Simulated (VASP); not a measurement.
# Li8Nb8O23 (a cell with a defect) in VASP: notebook

The runs below take Li8Nb8O23 (a cell with a defect) through single point, with r2SCAN.

Everything below comes from runs of VASP 6.6.1. Logs are shortened: lines on timing, memory, paths and dates and some standing lists are left out, and cuts for length are marked.

### 1 The cell of the first run

The cell holds a defect, 39 atoms: a = 5.550 Å, b = 11.101 Å, c = 11.101 Å, α = 55.75°, β = 55.75°, γ = 55.75°.

### 2 Single point, r2SCAN

Contents of POSCAR:

```
Li8Nb8O23
1.0
    2.5949501400      1.4981951600      4.6722232500
   -5.1899002700      2.9963903200      9.3444465000
    0.0000000000     -5.9927806400      9.3444465000
Li Nb O
8 8 23
Direct
    0.6999481700      0.3479612200      0.3763680200
    0.1954739300      0.1401705000      0.1111396400
    0.6440230800      0.3692322200      0.8898637900
    0.2537828100      0.0954771800      0.5974585300
    0.7583335400      0.8702796000      0.3838814300
    0.2211133200      0.6061434300      0.1026160900
    0.7338915500      0.8512481800      0.8471795100
    0.2148541900      0.6174770400      0.6146166800
    1.0083101300      0.5004474400      0.4915119900
    0.4783614600      0.2482594400      0.2525253600
    0.9689483000      0.5018970200      1.0053592500
    0.5872009600      0.2386582300      0.7482075600
    0.9979765400      0.9957816000      0.4990037700
    0.5397818100      0.7852443700      0.2308599800
    1.0578267600      0.9954123600      1.0047234700
    0.4865593700      0.7467258300      0.7525872200
    0.2544547500      0.3158614000      0.4425003900
    0.6196746800      0.4420634900      0.1426148500
    0.8778193800      0.1338134400      0.3244212300
    0.3891334200      0.0621762300      0.3893077000
    0.7710016300      0.1941777600      0.0695046300
    0.1279876300      0.3779902200      0.1941568100
    0.2606570300      0.3294441400      0.9307213200
    0.6750118600      0.4303326700      0.6648824500
    0.9143798800      0.1246645300      0.8142684600
    0.3813841300      0.0816061200      0.8813787600
    0.7793529800      0.1863160300      0.5737131800
    0.3355444300      0.4855821400      0.5107708600
    0.2717105700      0.8116511300      0.4411290800
    0.6316063700      0.9621375100      0.1221769800
    0.8981660400      0.6460893400      0.3096021700
    0.7546029700      0.6865705000      0.0863323700
    0.1417915100      0.8853493400      0.1970383000
    0.2764825000      0.8229014000      0.9467696100
    0.6449445900      0.9373951000      0.6378687800
    0.8730537300      0.6397215100      0.8231443500
    0.3581571200      0.5739077100      0.8992951400
    0.7575507100      0.6889366000      0.5773932100
    0.1343292500      0.8869527200      0.6940144200
```

Contents of INCAR.step1:

```
SYSTEM = Li8Nb8O23
PREC = Accurate ; ENCUT = 720
ISMEAR = -1 ; SIGMA = 0.01
LREAL = Auto ; LASPH = .True.
NELM = 120 ; NBANDS = 158
NELECT = 264.0 ; GGA = PE
ALGO = Normal ; EDIFF = 1E-5
LWAVE = .True. ; LCHARG = .False.
GGA_COMPAT = .False.
```

Contents of INCAR.step2:

```
SYSTEM = Li8Nb8O23
PREC = Accurate ; ENCUT = 720
EDIFF = 1E-6 ; ISMEAR = -1
SIGMA = 0.01 ; LREAL = Auto
LASPH = .True. ; NELM = 120
ALGO = Normal ; ISIF = 2
LWAVE = .False. ; LCHARG = .True.
METAGGA = R2SCAN ; LMIXTAU = .True.
LELF = .True. ; LVHAR = .True.
NBANDS = 158 ; NELECT = 264.0
ISTART = 1 ; GGA_COMPAT = .False.
```

Contents of KPOINTS:

```
Automatic mesh
0
Gamma
  1 1 1
  0.25 0.25 0.25
```

Potentials or basis: VASP PAW PBE potentials, release 64 (Li_sv, Nb_sv, O).

Run with:

```
$ cat potpaw_PBE.64/Li_sv/POTCAR potpaw_PBE.64/Nb_sv/POTCAR potpaw_PBE.64/O/POTCAR > POTCAR
$ cp INCAR.step1 INCAR
$ mpirun -np 1 vasp_std > vasp.out
$ cp INCAR.step2 INCAR
$ mpirun -np 1 vasp_std > vasp.out
```

OUTCAR:

```text
SYSTEM = Li8Nb8O23
   PREC = Accurate
   ENCUT = 720
   EDIFF = 1E-6
   ISMEAR = -1
   LREAL = Auto
   LASPH = .True.
   NELM = 120
   ISIF = 2
   METAGGA = R2SCAN
   NELECT = 264.0
   ISTART = 1

 ion  position               nearest neighbor table
   1  0.700  0.348  0.376-  27 2.00  28 2.08  22 2.14  19 2.28
   2  0.195  0.140  0.111-  23 1.96  19 1.99  30 2.11
   3  0.644  0.369  0.890-  37 1.93  21 1.98  24 2.11  23 2.16
   4  0.254  0.095  0.597-  35 1.98  17 2.05  25 2.13  20 2.18  39 2.25
   5  0.758  0.870  0.384-  38 1.95  20 1.96  33 1.98
   6  0.221  0.606  0.103-  18 2.02  31 2.07  34 2.10  37 2.11
   7  0.734  0.851  0.847-  39 1.99  36 2.15  35 2.19  32 2.25  34 2.26  26 2.27
   8  0.215  0.617  0.615-  28 1.96  29 1.97  36 2.05
   9  0.008  0.500  0.492-  28 1.85  17 1.90  24 1.91  31 1.92  38 2.17
  10  0.478  0.248  0.253-  22 1.87  20 1.90  21 1.92  17 2.08  18 2.14  19 2.20
  11  0.969  0.502  0.005-  18 1.87  36 1.88  23 1.94  22 2.13  32 2.13  37 2.17
  12  0.587  0.239  0.748-  25 1.82  27 1.86  26 1.99  24 2.02  23 2.12
  13  0.998  0.996  0.499-  19 1.87  35 1.88  29 1.94  20 2.13  27 2.14  39 2.14
  14  0.540  0.785  0.231-  30 1.83  32 1.88  33 1.99  31 2.02  29 2.03
  15  0.058  0.995  0.005-  34 1.86  26 1.93  33 1.95  25 2.09  30 2.10  21 2.11
  16  0.487  0.747  0.753-  38 1.87  39 1.88  37 1.89  36 2.15  35 2.16  34 2.20
  17  0.254  0.316  0.443-   9 1.90   4 2.05  10 2.08
  18  0.620  0.442  0.143-  11 1.87   6 2.02  10 2.14
  19  0.878  0.134  0.324-  13 1.87   2 1.99  10 2.20   1 2.28
  20  0.389  0.062  0.389-  10 1.90   5 1.96  13 2.13   4 2.18
  21  0.771  0.194  0.070-  10 1.92   3 1.98  15 2.11
  22  0.128  0.378  0.194-  10 1.87  11 2.13   1 2.14
  23  0.261  0.329  0.931-  11 1.94   2 1.96  12 2.12   3 2.16
  24  0.675  0.430  0.665-   9 1.91  12 2.02   3 2.11
  25  0.914  0.125  0.814-  12 1.82  15 2.09   4 2.13
  26  0.381  0.082  0.881-  15 1.93  12 1.99   7 2.27
  27  0.779  0.186  0.574-  12 1.86   1 2.00  13 2.14
  28  0.336  0.486  0.511-   9 1.85   8 1.96   1 2.08
  29  0.272  0.812  0.441-  13 1.94   8 1.97  14 2.03
  30  0.632  0.962  0.122-  14 1.83  15 2.10   2 2.11
  31  0.898  0.646  0.310-   9 1.92  14 2.02   6 2.07
  32  0.755  0.687  0.086-  14 1.88  11 2.13   7 2.25
  33  0.142  0.885  0.197-  15 1.95   5 1.98  14 1.99
  34  0.276  0.823  0.947-  15 1.86   6 2.10  16 2.20   7 2.26
  35  0.645  0.937  0.638-  13 1.88   4 1.98  16 2.16   7 2.19
  36  0.873  0.640  0.823-  11 1.88   8 2.05  16 2.15   7 2.15
  37  0.358  0.574  0.899-  16 1.89   3 1.93   6 2.11  11 2.17
  38  0.758  0.689  0.577-  16 1.87   5 1.95   9 2.17
  39  0.134  0.887  0.694-  16 1.88   7 1.99  13 2.14   4 2.25

  LATTYP: Found a base centered monoclinic cell.
 ALAT       =    15.1977748256
 B/A-ratio  =     0.6829815986
 C/A-ratio  =     0.3652177898
 COS(beta)  =    -0.0918250328

  Lattice vectors:

 A1 = (   7.7848504100,  -1.4981951600,  -4.6722232500)
 A2 = (   2.5949501400,   7.4909758000,  -4.6722232500)
 A3 = (   2.5949501400,   1.4981951600,   4.6722232500)

Analysis of symmetry for initial positions (statically):
=====================================================================
 Subroutine PRICEL returns:
 Original cell was already a primitive cell.

 Routine SETGRP: Setting up the symmetry group for a
 base centered monoclinic supercell.

 Subroutine GETGRP returns: Found  1 space group operations
 (whereof  1 operations were pure point group operations)
 out of a pool of  4 trial point group operations.

The static configuration has the point symmetry C_1 .

Analysis of symmetry for dynamics (positions and initial velocities):
=====================================================================
 Subroutine PRICEL returns:
 Original cell was already a primitive cell.

 Routine SETGRP: Setting up the symmetry group for a
 base centered monoclinic supercell.

 Subroutine GETGRP returns: Found  1 space group operations
 (whereof  1 operations were pure point group operations)
 out of a pool of  4 trial point group operations.

The dynamic configuration has the point symmetry C_1 .

 Subroutine INISYM returns: Found  1 space group operations
 (whereof  1 operations are pure point group operations),
 and found     1 'primitive' translations

----------------------------------------------------------------------------------------

                                     Primitive cell

  volume of cell :     435.9455

  direct lattice vectors                    reciprocal lattice vectors
     2.594950140  1.498195160  4.672223250     0.192681930  0.111244964  0.071343623
    -5.189900270  2.996390320  9.344446500    -0.096340965  0.055622482  0.035671811
     0.000000000 -5.992780640  9.344446500     0.000000000 -0.111244964  0.035671811

  length of vectors
     5.550497731 11.100995458 11.100995459     0.233648626  0.116824313  0.116824313

  position of ions in fractional coordinates (direct lattice)
     0.699948170  0.347961220  0.376368020
     0.195473930  0.140170500  0.111139640
     0.644023080  0.369232220  0.889863790
     0.253782810  0.095477180  0.597458530
     0.758333540  0.870279600  0.383881430
     0.221113320  0.606143430  0.102616090
[... 31 lines left out ...]
     0.757550710  0.688936600  0.577393210
     0.134329250  0.886952720  0.694014420

  ion indices of the primitive-cell ions
   primitive index   ion index
                 1           1
                 2           2
                 3           3
                 4           4
                 5           5
                 6           6
[... 31 lines left out ...]
                38          38
                39          39

----------------------------------------------------------------------------------------

 KPOINTS: Automatic mesh

Automatic generation of k-mesh.
 Grid dimensions read from file:
 generate k-points for:    1    1    1

 Generating k-lattice:

  Cartesian coordinates                     Fractional coordinates (reciprocal lattice)
     0.192681930  0.111244964  0.071343623     1.000000000 -0.000000000 -0.000000000
    -0.096340965  0.055622482  0.035671811    -0.000000000  1.000000000  0.000000000
     0.000000000 -0.111244964  0.035671811     0.000000000  0.000000000  1.000000000

  Length of vectors
     0.233648626  0.116824313  0.116824313

  Shift w.r.t. Gamma in fractional coordinates (k-lattice)
     0.250000000  0.250000000  0.250000000

 Subroutine IBZKPT returns following result:
 ===========================================

 Found      1 irreducible k-points:

 Following reciprocal coordinates:
            Coordinates               Weight
  0.250000  0.250000  0.250000      2.000000
   k-points           NKPTS =      1   k-points in BZ     NKDIM =      1   number of bands    NBANDS=    158
   number of dos      NEDOS =    301   number of ions     NIONS =     39
   total plane-waves  NPLWV = 480200
   dimension x,y,z NGX =    50 NGY =   98 NGZ =   98
   dimension x,y,z NGXF=   100 NGYF=  196 NGZF=  196
   ions per type =               8   8  23
   NGX,Y,Z   is equivalent  to a cutoff of  14.98, 14.68, 14.68 a.u.
   NGXF,Y,Z  is equivalent  to a cutoff of  29.95, 29.35, 29.35 a.u.
 SYSTEM =  Li8Nb8O23
   PREC   = accura    normal or accurate (medium, high low for compatibility)
   ISTART =      1    job   : 0-new  1-cont  2-samecut
   ICHARG =      0    charge: 1-file 2-atom 10-const
   ISPIN  =      1    spin polarized calculation?
   LNONCOLLINEAR =      F non collinear calculations
   LSORBIT =      F    spin-orbit coupling
   LASPH  =      T    aspherical Exc in radial PAW
   ENCUT  =  720.0 eV  52.92 Ry    7.27 a.u.  12.14 24.29 24.29*2*pi/ulx,y,z
   NELM   =    120;   NELMIN=  2; NELMDL=  0     # of ELM steps
   EDIFF  = 0.1E-05   stopping-criterion for ELM
   LREAL  =      T    real-space projection
   EDIFFG = 0.1E-04   stopping-criterion for IOM
   NSW    =      0    number of steps for IOM
   IBRION =     -1    ionic relax: 0-MD 1-quasi-New 2-CG
   NFREE  =      0    steps in history (QN), initial steepest desc. (CG)
   ISIF   =      2    stress and relaxation
   ISYM   =      2    0-nonsym 1-usesym 2-fastsym
   POTIM  = 0.5000    time-step for ionic-motion
   TEBEG  =    0.0;   TEEND  =   0.0 temperature during run
   PSTRESS=    0.0 pullay stress
   NELECT =     264.0000    total number of electrons
   NUPDOWN=      -1.0000    fix difference up-down
   EMIN   =  10.00;   EMAX   =-10.00  energy-range for DOS
   EFERMI =   0.00;   METHOD = LEGACY
   ISMEAR =    -1;   SIGMA  =   0.01  broadening in eV -4-tet -1-fermi 0-gaus
   EFERMI_NEDOS =   21; number of points for ismear=-14 and -15
   IALGO  =     38    algorithm
   IMIX   =      4    mixing-type and parameters
     AMIX     =   0.40;   BMIX     =  1.00
     AMIX_MAG =   1.60;   BMIX_MAG =  1.00
  volume/ion in A,a.u.               =      11.18        75.43
  Fermi-wavevector in a.u.,A,eV,Ry     =   1.385050  2.617365 26.100913  1.918363
  Thomas-Fermi vector in A             =   2.509496
   LORBIT       =      0    0 simple, 1 ext, 2 COOP (PROOUT), +10 PAW based schemes
   METAGGA = R2SCAN    functional components
   LHFCALC =     F    Hartree Fock is set to
   AEXX    =    0.0000 exact exchange contribution
   IVDW    =     0    specifies the selected vdW correction
   LEPSILON=     F    determine dielectric tensor
   LRPA    =     F    only Hartree local field effects (RPA)
 non-spin polarized calculation
  energy-cutoff  :      720.00
  volume of cell :      435.95
 maximum number of plane-waves:     19122
 NGX is ok and might be reduce to    48
   NGX = 25   NGY = 49   NGZ = 49

 number of electron     264.0000004 magnetization

 Free energy of the ion-electron system (eV)
  ---------------------------------------------------
  ext. energy  EPLUGINS =         0.00000000
  ---------------------------------------------------
  free energy    TOTEN  =      -474.66204143 eV

  energy without entropy =     -474.66204143  energy(sigma->0) =     -474.66204143

 E-fermi :   3.3535     XC(G=0): -11.0954

 val. band max:        3.0287210752   @ k =   0.2500   0.2500   0.2500
 cond. band min:       6.4766332517   @ k =   0.2500   0.2500   0.2500
 fundamental gap:      3.4479121765
 Fermi energy:         3.3534896341

 k-point     1 :       0.2500    0.2500    0.2500
  band No.  band energies     occupation
      1     -53.4242      2.00000
      2     -53.3940      2.00000
      3     -53.3534      2.00000
      4     -53.0799      2.00000
      5     -53.0725      2.00000
      6     -52.9925      2.00000
[... 136 lines left out ...]
    143       7.6214      0.00000
    144       7.7249      0.00000
 [bands above 144 left out]

------------------------ aborting loop because EDIFF is reached ----------------------------------------

  FORCE on cell =-STRESS in cart. coord.  units (eV):
  Direction    XX          YY          ZZ          XY          YZ          ZX
  --------------------------------------------------------------------------------------
  -------------------------------------------------------------------------------------
  Total      -23.3584259    -25.9322742    -29.5039896     -1.9783521      3.8075747      1.6427559
  in kB      -85.8463668    -95.3057169   -108.4324058     -7.2707956     13.9935138      6.0374200
  external PRESSURE =     -96.5281632 kB  Pullay stress =       0.0000000 kB

 VOLUME and BASIS-vectors are now :
 -----------------------------------------------------------------------------
  energy-cutoff  :      720.00
  volume of cell :      435.95
      direct lattice vectors                 reciprocal lattice vectors
     2.594950140  1.498195160  4.672223250     0.192681930  0.111244964  0.071343623
    -5.189900270  2.996390320  9.344446500    -0.096340965  0.055622482  0.035671811
     0.000000000 -5.992780640  9.344446500     0.000000000 -0.111244964  0.035671811

 POSITION                                       TOTAL-FORCE (eV/Angst)
 -----------------------------------------------------------------------------------
      0.01045     -0.16420     10.03877         0.027297     -0.011902     -0.024787
     -0.22023      0.04683      3.26165        -0.021212     -0.012538     -0.027477
     -0.24507     -3.26152     14.77457         0.005670      0.008772     -0.027920
      0.16304     -2.91413      7.66083         0.018402     -0.022452     -0.009100
     -2.54883      1.44331     15.26254        -0.003444      0.009717     -0.016961
     -2.57205      1.53256      7.65606         0.007377      0.000085     -0.004535
[... 31 lines left out ...]
     -1.60971     -0.26091     15.37260        -0.022728     -0.092984      0.035282
     -4.25462     -1.30017     15.40088         0.091338      0.048105      0.007701
 -----------------------------------------------------------------------------------
    total drift:                                0.039521     -0.073144      0.021553

  FREE ENERGIE OF THE ION-ELECTRON SYSTEM (eV)
  ---------------------------------------------------
  free  energy   TOTEN  =      -474.6620414261 eV

  energy  without entropy=     -474.6620414261  energy(sigma->0) =     -474.66204143
```

Run time: 28 min. Hardware: 1 thread of Oxide Virtual Turin-like, shared host; peak memory 1.1 GiB.

What came out:

```yaml
Free_energy: -474.6620 eV
Largest_force: 0.156 eV/Å
```

Forces in eV/Å, atoms in the order of the input:
```
Li   0.027 -0.012 -0.025
Li  -0.021 -0.013 -0.027
Li   0.006  0.009 -0.028
Li   0.018 -0.022 -0.009
Li  -0.003  0.010 -0.017
Li   0.007  0.000 -0.005
Li   0.010 -0.019 -0.021
Li   0.008  0.005  0.017
Nb  -0.021 -0.017 -0.007
Nb   0.005 -0.023 -0.045
Nb   0.008  0.020 -0.036
Nb   0.156  0.005 -0.002
Nb  -0.033 -0.014 -0.025
Nb  -0.040  0.061  0.048
Nb   0.026  0.032 -0.050
Nb  -0.015  0.018 -0.052
O   -0.081  0.053  0.032
O    0.073  0.062  0.012
O    0.041 -0.116  0.037
O   -0.114  0.051  0.024
O   -0.004 -0.113  0.037
O    0.104  0.038  0.039
O   -0.055  0.023  0.074
O    0.108  0.067 -0.062
O   -0.115 -0.024 -0.057
O   -0.031 -0.045 -0.009
O    0.002 -0.075  0.077
O   -0.068 -0.023 -0.139
O   -0.101  0.087  0.018
O    0.120 -0.081 -0.052
O   -0.013 -0.069 -0.010
O   -0.031 -0.032  0.060
O    0.038  0.141  0.014
O   -0.081  0.027  0.055
O    0.084  0.086  0.033
O   -0.010 -0.111  0.033
O   -0.073  0.059  0.027
O   -0.023 -0.093  0.035
O    0.091  0.048  0.008
```

Caveat: the k points lie up to 1.14 Å⁻¹ apart, too coarse for converged energies, forces and pressures; the cell carries a net charge on a neutralising background, which shifts energy and pressure; the cell is charged against a uniform background, so pressure and absolute levels hang on convention; the PAW data sets were made with another functional, which shifts forces and pressure a little.

(Continued in part 2 of 2.)
